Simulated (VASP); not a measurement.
# MgSe3 (P6/mmm) in VASP: a series of runs, part 2 of 2

VASP 6.6.1. The steps go on from the part before.

## 3. Relaxation of cell and atoms, PBE

This run uses another cell than the first one, of 27.09 Å³/atom.

Contents of INCAR:

```
SYSTEM = MgSe3
ALGO = Normal
EDIFF = 1E-6
EDIFFG = -0.01
ENCUT = 600
GGA = PE
IBRION = 2
ISIF = 3
ISMEAR = 0
LASPH = .True.
LCHARG = .False.
LREAL = .False.
LWAVE = .False.
NELM = 80
NSW = 100
PREC = Accurate
SIGMA = 0.1
```

Contents of KPOINTS:

```
k-points
0
Gamma
  12 12 10
  0 0 0
```

Contents of POSCAR:

```
MgSe3
1.0
    4.9873233670      0.0000000000      0.0000000000
   -2.4936616835      4.3191487327      0.0000000000
    0.0000000000      0.0000000000      5.0299938956
Mg Se
1 3
Direct
    0.0000000000      0.0000000000      0.5000000000
    0.3333333333      0.6666666667      0.5000000000
    0.6666666667      0.3333333333      0.5000000000
    0.0000000000      0.0000000000      0.0000000000
```

Potentials or basis: VASP PAW PBE potentials, release 64 (Mg, Se).

Command:

```bash
cat potpaw_PBE.64/Mg/POTCAR potpaw_PBE.64/Se/POTCAR > POTCAR
mpirun -np 1 vasp_std > vasp.out
```

OUTCAR:

```text
SYSTEM = MgSe3
   EDIFF = 1E-6
   EDIFFG = -0.01
   ENCUT = 600
   GGA = PE
   IBRION = 2
   ISIF = 3
   ISMEAR = 0
   LASPH = .True.
   LREAL = .False.
   NELM = 80
   NSW = 100
   PREC = Accurate

 ion  position               nearest neighbor table
   1  0.000  0.000  0.500-   4 2.51   4 2.51   2 2.88   3 2.88   2 2.88   3 2.88   3 2.88   2 2.88

   2  0.333  0.667  0.500-   1 2.88   1 2.88   1 2.88
   3  0.667  0.333  0.500-   1 2.88   1 2.88   1 2.88
   4  0.000  0.000  0.000-   1 2.51   1 2.51

  LATTYP: Found a hexagonal cell.
 ALAT       =     4.9873233670
 C/A-ratio  =     1.0085557975

  Lattice vectors:

 A1 = (   4.9873233670,   0.0000000000,   0.0000000000)
 A2 = (  -2.4936616835,   4.3191487327,   0.0000000000)
 A3 = (   0.0000000000,   0.0000000000,   5.0299938956)

Analysis of symmetry for initial positions (statically):
=====================================================================
 Subroutine PRICEL returns:
 Original cell was already a primitive cell.

 Routine SETGRP: Setting up the symmetry group for a
 hexagonal supercell.

 Subroutine GETGRP returns: Found 24 space group operations
 (whereof 24 operations were pure point group operations)
 out of a pool of 24 trial point group operations.

The static configuration has the point symmetry D_6h.

Analysis of symmetry for dynamics (positions and initial velocities):
=====================================================================
 Subroutine PRICEL returns:
 Original cell was already a primitive cell.

 Routine SETGRP: Setting up the symmetry group for a
 hexagonal supercell.

 Subroutine GETGRP returns: Found 24 space group operations
 (whereof 24 operations were pure point group operations)
 out of a pool of 24 trial point group operations.

The dynamic configuration has the point symmetry D_6h.

 Subroutine INISYM returns: Found 24 space group operations
 (whereof 24 operations are pure point group operations),
 and found     1 'primitive' translations

----------------------------------------------------------------------------------------

                                     Primitive cell

  volume of cell :     108.3511

  direct lattice vectors                    reciprocal lattice vectors
     4.987323367  0.000000000  0.000000000     0.200508354  0.115763552  0.000000000
    -2.493661684  4.319148733  0.000000000     0.000000000  0.231527105  0.000000000
     0.000000000  0.000000000  5.029993896     0.000000000  0.000000000  0.198807398

  length of vectors
     4.987323367  4.987323367  5.029993896     0.231527105  0.231527105  0.198807398

  position of ions in fractional coordinates (direct lattice)
     0.000000000  0.000000000  0.500000000
     0.333333333  0.666666667  0.500000000
     0.666666667  0.333333333  0.500000000
     0.000000000  0.000000000  0.000000000

  ion indices of the primitive-cell ions
   primitive index   ion index
[... 124 lines left out ...]
  free energy    TOTEN  =       -11.57134980 eV

  energy without entropy =      -11.54182865  energy(sigma->0) =      -11.55658922

------------------------ aborting loop because EDIFF is reached ----------------------------------------

  FORCE on cell =-STRESS in cart. coord.  units (eV):
  Direction    XX          YY          ZZ          XY          YZ          ZX
  --------------------------------------------------------------------------------------
  -------------------------------------------------------------------------------------
  Total       -0.3217866     -0.3217866     -0.1582219      0.0000000      0.0000000      0.0000000
  in kB       -4.7582301     -4.7582301     -2.3396126      0.0000000      0.0000000      0.0000000
  external PRESSURE =      -3.9520242 kB  Pullay stress =       0.0000000 kB

 VOLUME and BASIS-vectors are now :
 -----------------------------------------------------------------------------
  energy-cutoff  :      600.00
  volume of cell :      108.35
      direct lattice vectors                 reciprocal lattice vectors
     4.987323367  0.000000000  0.000000000     0.200508354  0.115763552  0.000000000
    -2.493661684  4.319148733  0.000000000     0.000000000  0.231527105  0.000000000
     0.000000000  0.000000000  5.029993896     0.000000000  0.000000000  0.198807398

 POSITION                                       TOTAL-FORCE (eV/Angst)
 -----------------------------------------------------------------------------------
      0.00000      0.00000      2.51500        -0.000000      0.000000      0.000000
     -0.00000      2.87943      2.51500        -0.000000      0.000000      0.000000
      2.49366      1.43972      2.51500         0.000000      0.000000      0.000000
      0.00000      0.00000      0.00000        -0.000000      0.000000      0.000000
 -----------------------------------------------------------------------------------
    total drift:                                0.000000      0.000000      0.000000

  FREE ENERGIE OF THE ION-ELECTRON SYSTEM (eV)
  ---------------------------------------------------
  free  energy   TOTEN  =       -11.5713497990 eV

  energy  without entropy=      -11.5418286466  energy(sigma->0) =      -11.55658922

--------------------------------------- Ionic step        2  -------------------------------------------

 number of electron      19.9999998 magnetization

 Free energy of the ion-electron system (eV)
  ---------------------------------------------------
  ext. energy  EPLUGINS =         0.00000000
  ---------------------------------------------------
  free energy    TOTEN  =       -11.57284959 eV

  energy without entropy =      -11.54377336  energy(sigma->0) =      -11.55831147

 E-fermi :   1.5769     XC(G=0):  -8.5982

 val. band max:        1.5741173629   @ k =   0.2500   0.0000   0.0000
 cond. band min:       1.5871278134   @ k =   0.3333   0.0833   0.3000
 fundamental gap:      0.0130104505
 Fermi energy:         1.5768709486

 k-point     1 :       0.0000    0.0000    0.0000
  band No.  band energies     occupation
      1     -12.3676      2.00000
      2      -9.9219      2.00000
      3      -9.0729      2.00000
      4      -2.2264      2.00000
      5      -2.2264      2.00000
      6      -2.0112      2.00000
      7      -0.3436      2.00000
      8      -0.3436      2.00000
      9       1.0438      2.00000
     10       2.0396      0.00000
     11       2.2530      0.00000
     12       2.2530      0.00000
     13       4.2959      0.00000
     14       6.6744      0.00000
[... 377 lines left out ...]
      1     -11.7992      2.00000
      2     -10.1529      2.00000
      3      -9.8678      2.00000
      4      -2.9607      2.00000
      5      -2.2223      2.00000
      6      -1.2404      2.00000
      7       0.0067      2.00000
      8       0.9571      2.00000
      9       1.0638      2.00000
     10       1.1943      2.00000
     11       1.3756      1.99557
     12       2.4567      0.00000
     13       6.3429      0.00000
     14       7.9855      0.00000

 [... further k-points ...]

------------------------ aborting loop because EDIFF is reached ----------------------------------------

  FORCE on cell =-STRESS in cart. coord.  units (eV):
  Direction    XX          YY          ZZ          XY          YZ          ZX
  --------------------------------------------------------------------------------------
  -------------------------------------------------------------------------------------
  Total       -0.0327471     -0.0327471      0.0161074      0.0000000     -0.0000000      0.0000000
  in kB       -0.4889416     -0.4889416      0.2404970      0.0000000     -0.0000000      0.0000000
  external PRESSURE =      -0.2457954 kB  Pullay stress =       0.0000000 kB

 VOLUME and BASIS-vectors are now :
 -----------------------------------------------------------------------------
  energy-cutoff  :      600.00
  volume of cell :      107.31
      direct lattice vectors                 reciprocal lattice vectors
     4.967967763 -0.000000000  0.000000000     0.201289551  0.116214576 -0.000000000
    -2.483983881  4.302386288 -0.000000000     0.000000000  0.232429153 -0.000000000
     0.000000000  0.000000000  5.020395356     0.000000000  0.000000000  0.199187500

 POSITION                                       TOTAL-FORCE (eV/Angst)
 -----------------------------------------------------------------------------------
      4.96797     -0.00000      2.51020         0.000000     -0.000000      0.000000
     -0.00000      2.86826      2.51020        -0.000000      0.000000      0.000000
      2.48398      1.43413      2.51020         0.000000     -0.000000      0.000000
      4.96797     -0.00000      0.00000         0.000000     -0.000000      0.000000
 -----------------------------------------------------------------------------------
    total drift:                                0.000000      0.000000      0.000000

  FREE ENERGIE OF THE ION-ELECTRON SYSTEM (eV)
  ---------------------------------------------------
  free  energy   TOTEN  =       -11.5728495871 eV

  energy  without entropy=      -11.5437733579  energy(sigma->0) =      -11.55831147

 reached required accuracy - stopping structural energy minimisation
```

Run time: 2.3 min. Hardware: 1 thread of Intel Xeon 6975P-C (Granite Rapids), shared host; peak memory 0.4 GiB.

What came out:

| Item | Value |
| --- | --- |
| Free energy | -11.5728 eV |
| Relaxed volume | 26.83 Å³/atom |
| Relaxed cell | a = 4.968 Å, b = 4.968 Å, c = 5.020 Å, α = 90.00°, β = 90.00°, γ = 120.00° |
| Space group after relaxing (to 0.1 Å) | P6/mmm (No. 191) |
| Energy gained by relaxing | 0.4 meV/atom |
| Ionic steps | 2 |
| Pressure after relaxing | 0.0 GPa |
| Band gap on the k mesh | zero (bands 10 and 11 overlap by 1.12 eV) |

The path:
| step | energy change (eV) | largest force (eV/Å) | pressure (GPa) | volume (Å³) |
| --- | --- | --- | --- | --- |
| 1 | 0.0000 | 0.0000 | -0.40 | 108.35 |
| 2 | -0.0015 | 0.0000 | -0.02 | 107.31 |

Final structure:
```
Mg Se
1.0
     4.96797    0.00000    0.00000
    -2.48398    4.30239    0.00000
     0.00000    0.00000    5.02040
Mg Se
1 3
Direct
  0.00000 0.00000 0.50000
  0.33333 0.66667 0.50000
  0.66667 0.33333 0.50000
  0.00000 0.00000 0.00000
```
